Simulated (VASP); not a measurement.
# Sn2Ge (P4/mmm) in VASP: notebook

Runs on Sn2Ge. Level: PBE. Tasks: single point.

Everything below comes from runs of VASP 6.6.1. Logs are shortened: lines on timing, memory, paths and dates and some standing lists are left out, and cuts for length are marked.

### 1 The cell of the first run

It takes space group P4/mmm (No. 123, tetragonal). The conventional cell has a = 2.997 Å, b = 2.997 Å, c = 8.918 Å, α = 90.00°, β = 90.00°, γ = 90.00°. Within 3.8 Å of Sn (site symmetry 4mm) lie 1 Ge at 2.90 Å and 5 Sn at 3.00 to 3.12 Å. Ge (site symmetry 4/mmm) has 2 Sn at 2.90 Å and 4 Ge at 3.00 Å within 3.8 Å.

The cell was generated, and may not be a known phase.

### 2 Single point, PBE

INCAR

```
ALGO = Normal ; EDIFF = 1E-6
ENCUT = 500 ; GGA = PE
GGA_COMPAT = F ; ISIF = 2
ISMEAR = 0 ; LASPH = T
LCHARG = T ; LELF = T
LREAL = F ; LVHAR = T
LWAVE = F ; NBANDS = 28
NELM = 120 ; PREC = Accurate
SIGMA = 0.2
```

KPOINTS

```
k-points
0
Gamma
  5 5 3
```

POSCAR

```
Sn2Ge
1.0
    2.9966657422      0.0000000000      0.0000000000
    0.0000000000      2.9966657422      0.0000000000
    0.0000000000      0.0000000000      8.9175206036
Sn Ge
2 1
Direct
    0.5000000000      0.5000000000      0.3248802812
    0.5000000000      0.5000000000      0.6751197188
    0.5000000000      0.5000000000      0.0000000000
```

Potentials or basis: VASP PAW PBE potentials, release 64 (Sn_d, Ge_d).

Command:

```
> cat potpaw_PBE.64/Sn_d/POTCAR potpaw_PBE.64/Ge_d/POTCAR > POTCAR
> mpirun -np 1 vasp_std > vasp.out
```

OUTCAR:

```text
EDIFF = 1E-6
   ENCUT = 500
   GGA = PE
   ISIF = 2
   ISMEAR = 0
   LASPH = T
   LREAL = F
   NELM = 120
   PREC = Accurate

 ion  position               nearest neighbor table
   1  0.500  0.500  0.325-   3 2.90   2 3.12
   2  0.500  0.500  0.675-   3 2.90   1 3.12
   3  0.500  0.500  0.000-   1 2.90   2 2.90

  LATTYP: Found a simple tetragonal cell.
 ALAT       =     2.9966657422
 C/A-ratio  =     2.9758142452

  Lattice vectors:

 A1 = (   2.9966657422,   0.0000000000,   0.0000000000)
 A2 = (   0.0000000000,   2.9966657422,   0.0000000000)
 A3 = (   0.0000000000,   0.0000000000,   8.9175206036)

Analysis of symmetry for initial positions (statically):
=====================================================================
 Subroutine PRICEL returns:
 Original cell was already a primitive cell.

 Routine SETGRP: Setting up the symmetry group for a
 simple tetragonal supercell.

 Subroutine GETGRP returns: Found 16 space group operations
 (whereof 16 operations were pure point group operations)
 out of a pool of 16 trial point group operations.

The static configuration has the point symmetry D_4h.

Analysis of symmetry for dynamics (positions and initial velocities):
=====================================================================
 Subroutine PRICEL returns:
 Original cell was already a primitive cell.

 Routine SETGRP: Setting up the symmetry group for a
 simple tetragonal supercell.

 Subroutine GETGRP returns: Found 16 space group operations
 (whereof 16 operations were pure point group operations)
 out of a pool of 16 trial point group operations.

The dynamic configuration has the point symmetry D_4h.

 Subroutine INISYM returns: Found 16 space group operations
 (whereof 16 operations are pure point group operations),
 and found     1 'primitive' translations

----------------------------------------------------------------------------------------

                                     Primitive cell

  volume of cell :      80.0794

  direct lattice vectors                    reciprocal lattice vectors
     2.996665742  0.000000000  0.000000000     0.333704219  0.000000000  0.000000000
     0.000000000  2.996665742  0.000000000     0.000000000  0.333704219  0.000000000
     0.000000000  0.000000000  8.917520604     0.000000000  0.000000000  0.112138793

  length of vectors
     2.996665742  2.996665742  8.917520604     0.333704219  0.333704219  0.112138793

  position of ions in fractional coordinates (direct lattice)
     0.500000000  0.500000000  0.324880281
     0.500000000  0.500000000  0.675119719
     0.500000000  0.500000000  0.000000000

  ion indices of the primitive-cell ions
   primitive index   ion index
                 1           1
                 2           2
                 3           3

----------------------------------------------------------------------------------------

 KPOINTS: k-points

Automatic generation of k-mesh.
 Grid dimensions read from file:
 generate k-points for:    5    5    3

 Generating k-lattice:

  Cartesian coordinates                     Fractional coordinates (reciprocal lattice)
     0.066740844  0.000000000  0.000000000     0.200000000  0.000000000  0.000000000
     0.000000000  0.066740844  0.000000000     0.000000000  0.200000000  0.000000000
     0.000000000  0.000000000  0.037379598     0.000000000  0.000000000  0.333333333

  Length of vectors
     0.066740844  0.066740844  0.037379598

  Shift w.r.t. Gamma in fractional coordinates (k-lattice)
     0.000000000  0.000000000  0.000000000

 Subroutine IBZKPT returns following result:
 ===========================================

 Found     12 irreducible k-points:

 Following reciprocal coordinates:
            Coordinates               Weight
  0.000000  0.000000  0.000000      1.000000
  0.200000  0.000000  0.000000      4.000000
  0.400000  0.000000  0.000000      4.000000
  0.200000  0.200000  0.000000      4.000000
  0.400000  0.200000  0.000000      8.000000
  0.400000  0.400000  0.000000      4.000000
  0.000000  0.000000  0.333333      2.000000
  0.200000  0.000000  0.333333      8.000000
  0.400000  0.000000  0.333333      8.000000
  0.200000  0.200000  0.333333      8.000000
  0.400000  0.200000  0.333333     16.000000
  0.400000  0.400000  0.333333      8.000000
   k-points           NKPTS =     12   k-points in BZ     NKDIM =     12   number of bands    NBANDS=     28
   number of dos      NEDOS =    301   number of ions     NIONS =      3
   total plane-waves  NPLWV =  40320
   dimension x,y,z NGX =    24 NGY =   24 NGZ =   70
   dimension x,y,z NGXF=    48 NGYF=   48 NGZF=  140
   ions per type =               2   1
   NGX,Y,Z   is equivalent  to a cutoff of  13.31, 13.31, 13.05 a.u.
   NGXF,Y,Z  is equivalent  to a cutoff of  26.63, 26.63, 26.10 a.u.
 SYSTEM =  unknown system
   PREC   = accura    normal or accurate (medium, high low for compatibility)
   ISTART =      0    job   : 0-new  1-cont  2-samecut
   ICHARG =      2    charge: 1-file 2-atom 10-const
   ISPIN  =      1    spin polarized calculation?
   LNONCOLLINEAR =      F non collinear calculations
   LSORBIT =      F    spin-orbit coupling
   LASPH  =      T    aspherical Exc in radial PAW
   ENCUT  =  500.0 eV  36.75 Ry    6.06 a.u.   5.46  5.46 16.26*2*pi/ulx,y,z
   NELM   =    120;   NELMIN=  2; NELMDL= -5     # of ELM steps
   EDIFF  = 0.1E-05   stopping-criterion for ELM
   LREAL  =      F    real-space projection
   EDIFFG = 0.1E-04   stopping-criterion for IOM
   NSW    =      0    number of steps for IOM
   IBRION =     -1    ionic relax: 0-MD 1-quasi-New 2-CG
   NFREE  =      0    steps in history (QN), initial steepest desc. (CG)
   ISIF   =      2    stress and relaxation
   ISYM   =      2    0-nonsym 1-usesym 2-fastsym
   POTIM  = 0.5000    time-step for ionic-motion
   TEBEG  =    0.0;   TEEND  =   0.0 temperature during run
   PSTRESS=    0.0 pullay stress
   NELECT =      42.0000    total number of electrons
   NUPDOWN=      -1.0000    fix difference up-down
   EMIN   =  10.00;   EMAX   =-10.00  energy-range for DOS
   EFERMI =   0.00;   METHOD = LEGACY
   ISMEAR =     0;   SIGMA  =   0.20  broadening in eV -4-tet -1-fermi 0-gaus
   EFERMI_NEDOS =   21; number of points for ismear=-14 and -15
   IALGO  =     38    algorithm
   IMIX   =      4    mixing-type and parameters
     AMIX     =   0.40;   BMIX     =  1.00
     AMIX_MAG =   1.60;   BMIX_MAG =  1.00
  volume/ion in A,a.u.               =      26.69       180.13
  Fermi-wavevector in a.u.,A,eV,Ry     =   1.320234  2.494881 23.715209  1.743019
  Thomas-Fermi vector in A             =   2.450075
   LORBIT       =      0    0 simple, 1 ext, 2 COOP (PROOUT), +10 PAW based schemes
   GGA     = PE    functional components
   LHFCALC =     F    Hartree Fock is set to
   AEXX    =    0.0000 exact exchange contribution
   IVDW    =     0    specifies the selected vdW correction
   LEPSILON=     F    determine dielectric tensor
   LRPA    =     F    only Hartree local field effects (RPA)
 non-spin polarized calculation
 Gauss-broadening in eV      SIGMA  =   0.20
  energy-cutoff  :      500.00
  volume of cell :       80.08
 maximum number of plane-waves:      2064
 NGX is ok and might be reduce to    24

 number of electron      41.9999992 magnetization

 Free energy of the ion-electron system (eV)
  ---------------------------------------------------
  ext. energy  EPLUGINS =         0.00000000
  ---------------------------------------------------
  free energy    TOTEN  =       -11.80521818 eV

  energy without entropy =      -11.77545513  energy(sigma->0) =      -11.79033666

 E-fermi :   6.4554     XC(G=0): -10.0709

 val. band max:        6.3924203861   @ k =   0.4000   0.4000   0.0000
 cond. band min:       6.5064684951   @ k =   0.4000   0.0000   0.0000
 fundamental gap:      0.1140481090
 Fermi energy:         6.4553747843

 k-point     1 :       0.0000    0.0000    0.0000
  band No.  band energies     occupation
      1     -18.1384      2.00000
      2     -18.1009      2.00000
      3     -18.0509      2.00000
      4     -18.0509      2.00000
      5     -18.0423      2.00000
      6     -15.1075      2.00000
[... 20 lines left out ...]
     27      13.9553      0.00000
     28      15.3625      0.00000

 k-point     2 :       0.2000    0.0000    0.0000
  band No.  band energies     occupation
      1     -18.1219      2.00000
      2     -18.0873      2.00000
      3     -18.0611      2.00000
      4     -18.0507      2.00000
      5     -18.0500      2.00000
      6     -15.0486      2.00000
[... 20 lines left out ...]
     27      14.7087      0.00000
     28      15.7620      0.00000

 k-point     3 :       0.4000    0.0000    0.0000
  band No.  band energies     occupation
      1     -18.1120      2.00000
      2     -18.0776      2.00000
      3     -18.0644      2.00000
      4     -18.0486      2.00000
      5     -18.0485      2.00000
      6     -15.0232      2.00000
[... 20 lines left out ...]
     27      14.2443      0.00000
     28      15.7810      0.00000

 k-point     4 :       0.2000    0.2000    0.0000
  band No.  band energies     occupation
      1     -18.0949      2.00000
      2     -18.0841      2.00000
      3     -18.0605      2.00000
      4     -18.0601      2.00000
      5     -18.0598      2.00000
      6     -14.9307      2.00000
[... 20 lines left out ...]
     27      13.4082      0.00000
     28      16.2695      0.00000

 k-point     5 :       0.4000    0.2000    0.0000
  band No.  band energies     occupation
      1     -18.0854      2.00000
      2     -18.0764      2.00000
      3     -18.0752      2.00000
      4     -18.0585      2.00000
      5     -18.0445      2.00000
      6     -14.9139      2.00000
[... 20 lines left out ...]
     27      12.6428      0.00000
     28      12.8566      0.00000

 k-point     6 :       0.4000    0.4000    0.0000
  band No.  band energies     occupation
      1     -18.0928      2.00000
      2     -18.0746      2.00000
      3     -18.0743      2.00000
      4     -18.0586      2.00000
      5     -18.0216      2.00000
      6     -14.9013      2.00000
[... 20 lines left out ...]
     27      10.9687      0.00000
     28      12.5486      0.00000

 k-point     7 :       0.0000    0.0000    0.3333
  band No.  band energies     occupation
      1     -18.1384      2.00000
      2     -18.1008      2.00000
      3     -18.0508      2.00000
      4     -18.0508      2.00000
      5     -18.0423      2.00000
      6     -15.1075      2.00000
[... 20 lines left out ...]
     27      14.4976      0.00000
     28      15.4676      0.00000

 k-point     8 :       0.2000    0.0000    0.3333
  band No.  band energies     occupation
      1     -18.1219      2.00000
      2     -18.0873      2.00000
      3     -18.0611      2.00000
      4     -18.0507      2.00000
      5     -18.0500      2.00000
      6     -15.0490      2.00000
[... 20 lines left out ...]
     27      14.4377      0.00000
     28      15.2332      0.00000

 k-point     9 :       0.4000    0.0000    0.3333
  band No.  band energies     occupation
      1     -18.1119      2.00000
      2     -18.0776      2.00000
      3     -18.0644      2.00000
      4     -18.0486      2.00000
      5     -18.0485      2.00000
      6     -15.0241      2.00000
[... 20 lines left out ...]
     27      14.4610      0.00000
     28      15.3774      0.00000

 k-point    10 :       0.2000    0.2000    0.3333
  band No.  band energies     occupation
      1     -18.0949      2.00000
      2     -18.0840      2.00000
      3     -18.0605      2.00000
      4     -18.0601      2.00000
      5     -18.0598      2.00000
      6     -14.9321      2.00000
[... 20 lines left out ...]
     27      11.2734      0.00000
     28      14.7047      0.00000

 k-point    11 :       0.4000    0.2000    0.3333
  band No.  band energies     occupation
      1     -18.0853      2.00000
      2     -18.0764      2.00000
      3     -18.0753      2.00000
      4     -18.0585      2.00000
      5     -18.0445      2.00000
      6     -14.9152      2.00000
[... 20 lines left out ...]
     27      12.5533      0.00000
     28      12.9005      0.00000

 k-point    12 :       0.4000    0.4000    0.3333
  band No.  band energies     occupation
      1     -18.0928      2.00000
      2     -18.0746      2.00000
      3     -18.0743      2.00000
      4     -18.0585      2.00000
      5     -18.0216      2.00000
      6     -14.9013      2.00000
[... 20 lines left out ...]
     27      11.3324      0.00000
     28      11.9161      0.00000

------------------------ aborting loop because EDIFF is reached ----------------------------------------

  FORCE on cell =-STRESS in cart. coord.  units (eV):
  Direction    XX          YY          ZZ          XY          YZ          ZX
  --------------------------------------------------------------------------------------
  -------------------------------------------------------------------------------------
  Total       -0.0587289     -0.0587289      0.0413307      0.0000000     -0.0000000     -0.0000000
  in kB       -1.1750096     -1.1750096      0.8269181      0.0000000     -0.0000000     -0.0000000
  external PRESSURE =      -0.5077004 kB  Pullay stress =       0.0000000 kB

 VOLUME and BASIS-vectors are now :
 -----------------------------------------------------------------------------
  energy-cutoff  :      500.00
  volume of cell :       80.08
      direct lattice vectors                 reciprocal lattice vectors
     2.996665742  0.000000000  0.000000000     0.333704219  0.000000000  0.000000000
     0.000000000  2.996665742  0.000000000     0.000000000  0.333704219  0.000000000
     0.000000000  0.000000000  8.917520604     0.000000000  0.000000000  0.112138793

 POSITION                                       TOTAL-FORCE (eV/Angst)
 -----------------------------------------------------------------------------------
      1.49833      1.49833      2.89713         0.000000     -0.000000     -0.004029
      1.49833      1.49833      6.02039         0.000000      0.000000      0.004029
      1.49833      1.49833      0.00000         0.000000      0.000000      0.000000
 -----------------------------------------------------------------------------------
    total drift:                                0.000000     -0.000000     -0.000000

  FREE ENERGIE OF THE ION-ELECTRON SYSTEM (eV)
  ---------------------------------------------------
  free  energy   TOTEN  =       -11.8052181834 eV

  energy  without entropy=      -11.7754551305  energy(sigma->0) =      -11.79033666
```

Wall time 28 s (1 thread of AMD EPYC (Zen 4), shared host); peak memory 0.16 GiB.

Results:

```yaml
Free_energy: -11.8052 eV
Pressure: -0.1 GPa
Largest_force: 0.004 eV/Å
Band_gap_on_the_k_mesh: zero (bands 21 and 22 overlap by 6.23 eV)
```

Forces in eV/Å, atoms in the order of the input:
```
Sn   0.000  0.000 -0.004
Sn   0.000  0.000  0.004
Ge   0.000  0.000  0.000
```

Stress tensor (GPa, compression positive):
```
-0.12  0.00  0.00
 0.00 -0.12  0.00
 0.00  0.00  0.08
```

Caveat: the k points lie up to 0.42 Å⁻¹ apart, too coarse for converged energies and pressures of a metal; spin-orbit coupling is left out, which moves the levels of the heavy elements.

### 3 Single point, PBE

This run uses another cell than the first one, of 27.57 Å³/atom.

INCAR

```
PREC = Accurate
ENCUT = 500
EDIFF = 1E-6
ISMEAR = 0
SIGMA = 0.2
LREAL = False
LASPH = True
NELM = 120
ALGO = Normal
ISIF = 2
LWAVE = False
LCHARG = False
GGA = PE
NBANDS = 28
GGA_COMPAT = False
```

KPOINTS

```
regular mesh
0
Gamma
  6 6 3
```

POSCAR

```
Sn2Ge
1.0
    3.5267059053      0.0000000000      0.0000000000
    0.0000000000      3.5267059053      0.0000000000
    0.0000000000      0.0000000000      6.6489269424
Sn Ge
2 1
Direct
    0.5000000000      0.5000000000      0.2593698460
    0.5000000000      0.5000000000      0.7406301540
    0.0000000000      0.0000000000      0.0000000000
```

Potentials or basis: VASP PAW PBE potentials, release 64 (Sn_d, Ge_d).

Command:

```
> cat potpaw_PBE.64/Sn_d/POTCAR potpaw_PBE.64/Ge_d/POTCAR > POTCAR
> mpirun -np 1 vasp_std > vasp.out
```

Run time: 32 s. Hardware: 1 thread of Intel Xeon 8481C, shared host; peak memory 0.2 GiB.

The run converged. Its results:

| Property | Result |
| --- | --- |
| Free energy | -11.7342 eV |
| Pressure | 0.0 GPa |
| Largest force | 0.030 eV/Å |
| Band gap on the k mesh | zero (bands 21 and 22 overlap by 2.32 eV) |

Forces in eV/Å, atoms in the order of the input:
```
Sn   0.000  0.000  0.030
Sn   0.000  0.000 -0.030
Ge   0.000  0.000  0.000
```

Levels at points of the mesh, in eV from the Fermi level:
```tsv
k point	band 19	band 20	band 21	band 22	band 23	band 24
(0.00, 0.00, 0.00)	0.24	0.24	0.40	1.84	4.17	4.17
(0.50, 0.00, 0.00)	-3.58	-3.57	-1.16	2.67	3.69	4.82
(0.50, 0.50, 0.00)	-4.24	-3.71	-1.26	-0.74	-0.74	-0.05
```

Caveat: spin-orbit coupling is left out, which moves the levels of the heavy elements.

### 4 Single point, PBE

INCAR

```
SYSTEM = Sn2Ge
PREC = Accurate
ENCUT = 500
EDIFF = 1E-6
ISMEAR = 0
SIGMA = 0.1
LREAL = .False.
LASPH = .True.
NELM = 120
ALGO = Normal
ISIF = 2
LWAVE = .False.
LCHARG = .True.
GGA = PE
LELF = .True.
LVHAR = .True.
NBANDS = 28
GGA_COMPAT = .False.
```

KPOINTS

```
regular mesh
0
Gamma
  6 6 2
  0 0 0
```

POSCAR

```
Sn2Ge
1.0
    2.9966657422      0.0000000000      0.0000000000
    0.0000000000      2.9966657422      0.0000000000
    0.0000000000      0.0000000000      8.9175206036
Sn Ge
2 1
Direct
    0.5000000000      0.5000000000      0.3248802812
    0.5000000000      0.5000000000      0.6751197188
    0.5000000000      0.5000000000      0.0000000000
```

Command:

```
> cat potpaw_PBE.64/Sn_d/POTCAR potpaw_PBE.64/Ge_d/POTCAR > POTCAR
> mpirun -np 1 vasp_std > vasp.out
```

It took 51 s on 1 thread of Intel Xeon 8481C, shared host; peak memory 0.2 GiB.

Results (log left out):

- Free energy: -11.5906 eV
- Pressure: -0.6 GPa
- Largest force: 0.033 eV/Å
- Band gap on the k mesh: zero (bands 21 and 22 overlap by 7.23 eV)

Forces in eV/Å, atoms in the order of the input:
```
Sn   0.000  0.000  0.033
Sn   0.000  0.000 -0.033
Ge   0.000  0.000  0.000
```

Stress tensor (GPa, compression positive):
```
-0.42  0.00  0.00
 0.00 -0.42  0.00
 0.00  0.00 -1.04
```

Levels at points of the mesh, in eV from the Fermi level:
```tsv
k point	band 19	band 20	band 21	band 22	band 23	band 24
(0.00, 0.00, 0.00)	-2.38	-2.37	5.15	5.15	5.55	6.92
(0.50, 0.00, 0.00)	-4.73	-3.36	-2.75	0.17	0.41	4.68
(0.50, 0.50, 0.00)	-2.23	-2.23	-0.79	-0.79	-0.49	-0.49
(0.00, 0.00, 0.50)	-4.71	1.66	2.03	5.31	5.31	6.24
(0.50, 0.00, 0.50)	-4.40	-4.17	-2.25	-2.09	3.01	4.47
(0.50, 0.50, 0.50)	-1.79	-1.78	-1.78	-0.91	0.07	0.22
```

Caveat: spin-orbit coupling is left out, which moves the levels of the heavy elements.

### 5 Summary

```csv
cell,k mesh,smearing,gap on the mesh (eV),pressure (GPa),largest force (eV/Å)
"a = 2.997, b = 2.997, c = 8.918 Å, 3 atoms, atomic positions A",5 × 5 × 3,gaussian 0.2 eV,none,-0.1,-
"a = 3.527, b = 3.527, c = 6.649 Å, 3 atoms, atomic positions B",6 × 6 × 3,gaussian 0.2 eV,none,0.0,0.03
"a = 2.997, b = 2.997, c = 8.918 Å, 3 atoms, atomic positions A",6 × 6 × 2,gaussian 0.1 eV,none,-0.6,0.03
```

Alike in all rows: task single point; level PBE; potentials or basis VASP PAW PBE potentials, release 64 (Sn_d, Ge_d); no spin polarisation; cutoff (eV) 500.

Caveats: some runs use coarse meshes; spin-orbit coupling is left out, which moves the levels of the heavy elements.

Total energies depend on the potentials used, so only differences within one code and one set of settings carry meaning.

The gap in the log of VASP goes by the Fermi energy; the results here count the filled bands.